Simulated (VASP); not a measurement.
Wanted: the native input for a VASP 6.6.1 run.

| Property | Result |
| --- | --- |
| Task | single point |
| Functional | PBE |
| Potentials or basis | VASP PAW PBE potentials, release 64 (Pa, Sb) |
| Cutoff | 520 eV |
| k mesh | 8 × 8 × 8 |
| Occupations | gaussian, width 0.05 eV |
| Spin | collinear spin |
| Starting moments | [1.32, -0.03] μB |
| Hubbard terms | Pa f U = 3.0 eV |
| Dipole correction | no |
| Further INCAR settings | ALGO = Normal; EDIFF = 1e-06; NBANDS = 20 |

The structure of PaSb lies in POSCAR:

```
PaSb
1.0
    4.2394000197      0.0000000016     -0.0000187922
   -2.1197000112      3.5654618084      0.0000093932
    0.0000184389      0.0000000033      4.1597042906
Pa Sb
1 1
Direct
    0.0028188008      0.0056376016      0.0000000000
    0.6638478659      0.3276957317      0.5000000000
```

These files were run (other wordings do the same):

INCAR

```
PREC     = Accurate       # precision mode
ENCUT    = 520            # plane-wave cutoff, eV
EDIFF    = 1E-6           # SCF threshold, eV
ISMEAR   = 0              # smearing method
SIGMA    = 0.05           # smearing width, eV
LREAL    = F              # projectors in reciprocal space
LASPH    = T              # aspherical terms in the spheres
NELM     = 150            # most SCF steps
ALGO     = Normal         # electronic algorithm
ISIF     = 2              # what is computed and relaxed
LWAVE    = F              # write WAVECAR
LCHARG   = F              # write CHGCAR
ISPIN    = 2              # spin polarisation
MAGMOM   = 1.32 -0.03     # initial moments
LORBIT   = 11             # projections on sites
LMAXMIX  = 6              # l up to which the mixer works
LDAU     = T              # DFT+U
LDAUTYPE = 2            
LDAUL    = 3 -1           # shell
LDAUU    = 3 0            # U, eV
LDAUJ    = 0 0          
LDAUPRINT= 1            
GGA      = PE             # functional
NBANDS   = 20             # bands
```

KPOINTS

```
Automatic mesh
0
Gamma
  8 8 8
```

Potentials or basis: VASP PAW PBE potentials, release 64 (Pa, Sb).

Command:

```sh
$ cat potpaw_PBE.64/Pa/POTCAR potpaw_PBE.64/Sb/POTCAR > POTCAR
$ mpirun -np 1 vasp_std > vasp.out
```

It gave:

```
Pressure                                              : -6.1 GPa
Largest force                                         : 0.033 eV/Å
Band gap on the k mesh                                : zero (filled and empty bands overlap)
Net moment                                            : -0.02 μB per cell
Valence electrons inside the program's atomic spheres : Pa 10.27; Sb 2.52
```

Caveat: the cell stands under tension; spin-orbit coupling is left out, which moves the levels of the heavy elements; the U is typed as a test and isn't derived for this compound.

Wall time 8.8 min on 1 thread of Intel(R) Xeon(R) 6975P-C (Granite Rapids), on a shared host, peak memory 0.41 GiB.
